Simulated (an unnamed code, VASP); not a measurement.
**ZnCd4S: VASP beside the unnamed code**

Contents of INCAR:

```
  PREC = Accurate
  ENCUT = 500
  EDIFF = 1E-7
  ISMEAR = 0
  SIGMA = 0.1
  LREAL = F
  LASPH = T
  NELM = 120
  ALGO = Normal
  ISIF = 3
  LWAVE = F
  LCHARG = F
  GGA = PE
  IBRION = 2
  NSW = 100
  EDIFFG = -0.01
  GGA_COMPAT = F
  NELMIN = 4
```

File KPOINTS:

```
regular mesh
0
Gamma
  8 8 6
```

The input POSCAR:

```
ZnCd4S
1.0
    4.4455238538      0.0000000000      0.0000000000
    0.0000000000      4.4455238538      0.0000000000
    0.0000000000      0.0000000000      7.1571089432
Zn Cd S
1 4 1
Direct
    0.0000000000      0.0000000000      0.0000000000
    0.5000000000      0.0000000000      0.7673078942
    0.0000000000      0.5000000000      0.2326921058
    0.5000000000      0.0000000000      0.2326921058
    0.0000000000      0.5000000000      0.7673078942
    0.5000000000      0.5000000000      0.5000000000
```

Input for the unnamed code:

```yaml
crystal:
  lattice:
    - [4.4455238538, 0.0, 0.0]
    - [0.0, 4.4455238538, 0.0]
    - [0.0, 0.0, 7.1571089432]
  atoms:
    - { symbol: Zn, position: [0.0, 0.0, 0.0] }
    - { symbol: Cd, position: [0.5, 0.0, 0.7673078942] }
    - { symbol: Cd, position: [0.0, 0.5, 0.2326921058] }
    - { symbol: Cd, position: [0.5, 0.0, 0.2326921058] }
    - { symbol: Cd, position: [0.0, 0.5, 0.7673078942] }
    - { symbol: S, position: [0.5, 0.5, 0.5] }
basis:
  ecutwfc: 420
kpoints:
  mp_grid: { grid: [8, 8, 6] }
hamiltonian:
  xc: pbe
scf:
  occupations: { method: gaussian, width: 0.1 }
output:
  forces: true
  stress: true
  eigenvalues: true
relax:
  adjacent_minimum: "off"
  f_tol: 0.01
  max_steps: 80
  cell: { stress_tol: 0.05 }
```

Change from the starting cell: species swapped into the GdYH4 type (P4/mmm, No. 123).

Alike in both runs: task relaxation of cell and atoms; functional PBE; k mesh 8 × 8 × 6; occupations gaussian, width 0.1 eV; no spin polarisation.

|  | VASP | unnamed code |
| --- | --- | --- |
| version | VASP 6.6.1 | unnamed code |
| potentials or method | VASP PAW PBE potentials, release 64 (Zn, Cd, S) | scalar-relativistic, plane waves, PAW |
| plane-wave cutoff (eV) | 500 | 420 |
| valence electrons in the cell | 66 | 98 |

The unnamed code gave:

| Item | Value |
| --- | --- |
| gap on the k mesh at the Fermi level, each at its own relaxed structure (eV) | none |
| relaxed volume (Å³/atom) | 23.69 |
| relaxed length of the cell vector where the two differ most in proportion (Å) | 7.173 |

Task: Which values does VASP return?

Result: gap on the k mesh at the Fermi level, each at its own relaxed structure (eV): none; relaxed volume (Å³/atom): 23.82; relaxed length of the cell vector where the two differ most in proportion (Å): 7.189.

A gap of «none» marks a metal or a gap that the smearing closes. VASP's potentials hold 66 valence electrons a cell and the unnamed code's 98, so a difference there can come from the potentials and not from the codes.

Time and hardware:

- unnamed code: 132 s of wall time on 1 thread of an Arm Neoverse V1, started by `dft run input.yaml --threads 1 --pin off --max-ram 2560MiB --backend cpu --events-out ev --progress --plain --runs-dir out`.

Each time is that of a single run on a host shared with other jobs, which can slow it. The unnamed code's time covers its whole relaxation, of 4 steps. The unnamed code was a development build. These times show the scale of the cost.
